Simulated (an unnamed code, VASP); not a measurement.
**Pb: VASP beside the unnamed code**

File INCAR:

```
  PREC = Accurate
  ENCUT = 520
  EDIFF = 1E-6
  ISMEAR = 0
  SIGMA = 0.1
  LREAL = F
  LASPH = T
  NELM = 100
  ALGO = Normal
  ISIF = 2
  LWAVE = F
  LCHARG = F
  GGA = PE
  NBANDS = 36
```

The input KPOINTS:

```
regular mesh
0
Gamma
  15 15 4
```

POSCAR

```
Pb
1.0
    3.5898267211      0.0000000000      0.0000000000
   -1.7949133605      3.1088811356      0.0000000000
    0.0000000000      0.0000000000     10.8172079658
Pb
4
Direct
    0.0000000000      0.0000000000      0.0220913108
    0.0000000000      0.0000000000      0.5220913108
    0.3333333333      0.6666666667     -0.0170913108
    0.6666666667      0.3333333333      0.4829086892
```

Input for the unnamed code:

```yaml
crystal:
  lattice:
    - [3.5898267211, 0.0, 0.0]
    - [-1.7949133605, 3.1088811356, 0.0]
    - [0.0, 0.0, 10.8172079658]
  atoms:
    - { symbol: Pb, position: [0.0, 0.0, 0.0220913108] }
    - { symbol: Pb, position: [0.0, 0.0, 0.5220913108] }
    - { symbol: Pb, position: [0.3333333333, 0.6666666667, -0.0170913108] }
    - { symbol: Pb, position: [0.6666666667, 0.3333333333, 0.4829086892] }
basis:
  ecutwfc: 420
kpoints:
  mp_grid: { grid: [15, 15, 4] }
hamiltonian:
  xc: pbe
scf:
  occupations: { method: gaussian, width: 0.1 }
output:
  forces: true
  stress: true
  eigenvalues: true
```

Alike in both runs: task single point; functional PBE; k mesh 15 × 15 × 4; occupations gaussian, width 0.1 eV; no spin polarisation.

```csv
,VASP,unnamed code
version,VASP 6.6.1,unnamed code
potentials or method,"VASP PAW PBE potentials, release 64 (Pb_d)","scalar-relativistic, plane waves, PAW"
plane-wave cutoff (eV),520,420
valence electrons in the cell,56,56
```

|  | VASP | unnamed code | unnamed code less VASP |
| --- | --- | --- | --- |
| gap on the k mesh at the Fermi level (eV) | none | none | - |
| pressure (GPa) | 132.5 | 132.2 | -0.30 |
| traceless stress, the component that is largest in VASP (GPa) | -119.08 | -118.62 | +0.461 |
| rms of the force components (eV/Å) | 7.105 | 7.159 | +0.0543 |

Atom by atom the forces differ by 0.054 eV/Å (rms over components). A gap of «none» marks a metal or a gap that the smearing closes. Both programs put the cell under a high pressure, so it lies far from rest at this level. With one functional, cell and mesh, what is left measures potentials, basis and numerics.

Spin-orbit coupling is off throughout. Noted on VASP's run: the cell as given lies far from equilibrium.

How long it took:

|  | VASP | unnamed code |
| --- | --- | --- |
| wall time | not given | 70 s |
| run on | 1 core | 1 thread |
| processor | Intel Xeon 8259CL | not recorded |
| launch command | `mpirun -np 1 vasp_std > vasp.out` | `dft run input.yaml --threads 1 --pin off --max-ram 1331MiB --backend cpu --events-out ev --progress --plain --runs-dir out` |

Each run was timed once on a host shared with other jobs, which can slow it. A run may also have computed things that aren't shown. The unnamed code was a development build.
